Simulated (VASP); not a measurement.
**HfO2: single point with PBE+D3(BJ)**

The system is HfO2.

```
Hf O
1.0
     5.12641    0.00000   -0.00818
     0.00000    5.20173    0.00000
    -0.86840    0.00000    5.23512
Hf O
4 8
Cartesian
  1.2368 0.2209 1.0877
  3.4554 2.8218 1.5217
  3.0212 4.9808 4.1393
  0.8026 2.3800 3.7052
  1.8762 3.9432 2.5046
  2.8160 1.3424 0.1048
  2.3818 1.2585 2.7224
  1.4420 3.8593 5.1221
  0.0649 1.7455 1.7903
  4.6273 4.3463 0.8191
  4.1931 3.4562 3.4366
  -0.3693 0.8554 4.4079
```

```
Program                : VASP 6.6.1
Task                   : single point
Functional             : PBE
Dispersion             : D3(BJ)
Potentials or basis    : VASP PAW PBE potentials, release 64 (Hf_pv, O)
Cutoff                 : 520 eV
k mesh                 : 6 × 6 × 6
Occupations            : gaussian, width 0.02 eV
Spin                   : no spin polarisation
Dipole correction      : no
Further INCAR settings : ALGO = Normal; EDIFF = 1e-07; NBANDS = 56
```

* Pressure: -3.1 GPa
* Largest force: 0.077 eV/Å
* Band gap on the k mesh: 4.00 eV (least direct gap 4.09 eV)
* Dispersion energy per atom: -0.224 eV

Forces on the atoms (eV/Å):
```
Hf  -0.049  0.017 -0.057
Hf   0.049  0.017  0.057
Hf   0.049 -0.017  0.057
Hf  -0.049 -0.017 -0.057
O    0.046  0.000 -0.006
O   -0.046  0.000  0.006
O   -0.046  0.000  0.006
O    0.046  0.000 -0.006
O    0.007 -0.003  0.042
O   -0.007 -0.003 -0.042
O   -0.007  0.003 -0.042
O    0.007  0.003  0.042
```

Stress tensor (GPa, compression positive):
```
-3.11  0.00 -0.19
 0.00 -3.16  0.00
-0.19  0.00 -3.14
```

Levels at points of the mesh, in eV from the valence-band top:
| k point | band 41 | band 42 | band 43 | band 44 | band 45 | band 46 | band 47 | band 48 |
| --- | --- | --- | --- | --- | --- | --- | --- | --- |
| (0.00, 0.00, 0.00) | -0.60 | -0.55 | -0.22 | 0.00 | 4.46 | 5.04 | 5.15 | 5.46 |
| (0.50, 0.00, 0.00) | -0.75 | -0.63 | -0.45 | -0.09 | 4.00 | 5.05 | 5.15 | 5.20 |
| (0.00, 0.50, 0.00) | -0.85 | -0.85 | -0.47 | -0.47 | 4.95 | 4.95 | 5.51 | 5.51 |
| (0.50, 0.50, 0.00) | -0.96 | -0.96 | -0.63 | -0.63 | 4.70 | 4.70 | 5.18 | 5.18 |
| (0.00, 0.00, 0.50) | -0.89 | -0.89 | -0.50 | -0.50 | 4.69 | 4.69 | 5.16 | 5.16 |
| (0.50, 0.00, 0.50) | -1.01 | -1.01 | -0.49 | -0.49 | 4.33 | 4.33 | 5.44 | 5.44 |
| (0.00, 0.50, 0.50) | -0.92 | -0.92 | -0.67 | -0.67 | 4.88 | 4.88 | 5.09 | 5.09 |
| (0.50, 0.50, 0.50) | -1.09 | -1.09 | -0.75 | -0.75 | 4.53 | 4.53 | 5.21 | 5.21 |

Wall time 4.8 min on 1 thread of Intel(R) Xeon(R) 6975P-C (Granite Rapids) (shared host), peak memory 0.55 GiB.

Caveat: the cell stands under tension; spin-orbit coupling is left out, which moves the levels of the heavy elements. A k mesh can miss the band edges.
